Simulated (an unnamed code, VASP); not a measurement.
# One calculation of TaRh3N4, two programs

The input INCAR:

```
ALGO     = Normal         # electronic algorithm
EDIFF    = 1E-6           # SCF threshold, eV
EDIFFG   = -0.08          # ionic threshold
ENCUT    = 600            # plane-wave cutoff, eV
GGA      = PE             # functional
IBRION   = 2              # ionic algorithm
ISIF     = 3              # what is computed and relaxed
ISMEAR   = 0              # smearing method
ISPIN    = 2              # spin polarisation
LASPH    = T              # aspherical terms in the spheres
LCHARG   = F              # write CHGCAR
LMAXMIX  = 4              # l up to which the mixer works
LORBIT   = 11             # projections on sites
LREAL    = F              # projectors in reciprocal space
LWAVE    = F              # write WAVECAR
MAGMOM   = 0 1 1 1 0 0 0 0 # initial moments
NELM     = 150            # most SCF steps
NSW      = 36             # ionic steps
PREC     = Accurate       # precision mode
SIGMA    = 0.15           # smearing width, eV
```

Contents of KPOINTS:

```
k-points
0
Gamma
  3 3 3
```

POSCAR

```
TaRh3N4
1.0
    4.5400000000      0.0000000000      0.0000000000
    0.0000000000      4.5400000000      0.0000000000
    0.0000000000      0.0000000000      4.5400000000
Ta Rh N
1 3 4
Direct
    0.0000000000      0.0000000000      0.0000000000
    0.5000000000      0.0000000000      0.5000000000
    0.5000000000      0.5000000000      0.0000000000
    0.0000000000      0.5000000000      0.5000000000
    0.5000000000      0.0000000000      0.0000000000
    0.5000000000      0.5000000000      0.5000000000
    0.0000000000      0.5000000000      0.0000000000
    0.0000000000      0.0000000000      0.5000000000
```

Input for the unnamed code:

```yaml
crystal:
  lattice:
    - [4.54, 0.0, 0.0]
    - [0.0, 4.54, 0.0]
    - [0.0, 0.0, 4.54]
  atoms:
    - { symbol: Ta, position: [0.0, 0.0, 0.0] }
    - { symbol: Rh, position: [0.5, 0.0, 0.5], spin: 1.0 }
    - { symbol: Rh, position: [0.5, 0.5, 0.0], spin: 1.0 }
    - { symbol: Rh, position: [0.0, 0.5, 0.5], spin: 1.0 }
    - { symbol: "N", position: [0.5, 0.0, 0.0] }
    - { symbol: "N", position: [0.5, 0.5, 0.5] }
    - { symbol: "N", position: [0.0, 0.5, 0.0] }
    - { symbol: "N", position: [0.0, 0.0, 0.5] }
basis:
  ecutwfc: 420
kpoints:
  mp_grid: { grid: [3, 3, 3] }
hamiltonian:
  xc: pbe
scf:
  occupations: { method: gaussian, width: 0.15 }
  lower_state_search: "off"
output:
  forces: true
  stress: true
  eigenvalues: true
  populations: true
magnetization:
  spin_polarized: true
relax:
  adjacent_minimum: "off"
  f_tol: 0.08
  max_steps: 16
  cell: { stress_tol: 0.8 }
```

Alike in both runs: task relaxation of cell and atoms; functional PBE; k mesh 3 × 3 × 3; occupations gaussian, width 0.15 eV; collinear spin.

|  | VASP | unnamed code |
| --- | --- | --- |
| version | VASP 6.6.1 | unnamed code |
| potentials or method | VASP PAW PBE potentials, release 64 (Ta_pv, Rh_pv, N) | scalar-relativistic, plane waves, PAW |
| plane-wave cutoff (eV) | 600 | 420 |
| valence electrons in the cell | 76 | 84 |

```csv
,VASP,unnamed code,unnamed code less VASP
"gap on the k mesh at the Fermi level, each at its own relaxed structure (eV)",none,none,-
net moment per atom (μB),0.00,0.00,0.000
relaxed volume (Å³/atom),10.33,10.33,-0.003
relaxed length of the cell vector where the two differ most in proportion (Å),4.356,4.356,-0.0004
```

A gap of «none» marks a metal or a gap that the smearing closes. VASP's potentials hold 76 valence electrons a cell and the unnamed code's 84, so a difference there can come from the potentials and not from the codes. The unnamed code's warnings: seeded moment not kept.

The k mesh is coarse, so the values compare programs but aren't converged. Neither program's run includes spin-orbit coupling.

How long it took:

|  | unnamed code | VASP |
| --- | --- | --- |
| wall time | 8.4 s | not given |
| run on | 1 thread | 1 core |
| processor | AMD EPYC 9R45 (Zen 5) | Intel Xeon 8259CL |
| launch command | `dft run input.yaml --threads 1 --pin off --max-ram 2560MiB --backend cpu --events-out ev --progress --plain --runs-dir out` | `mpirun -np 1 vasp_std > vasp.out` |

Each run was timed once on a shared host, so it is rough. The unnamed code's time covers its whole relaxation, of 5 steps. The unnamed code was a development build. These times show the scale of the cost.
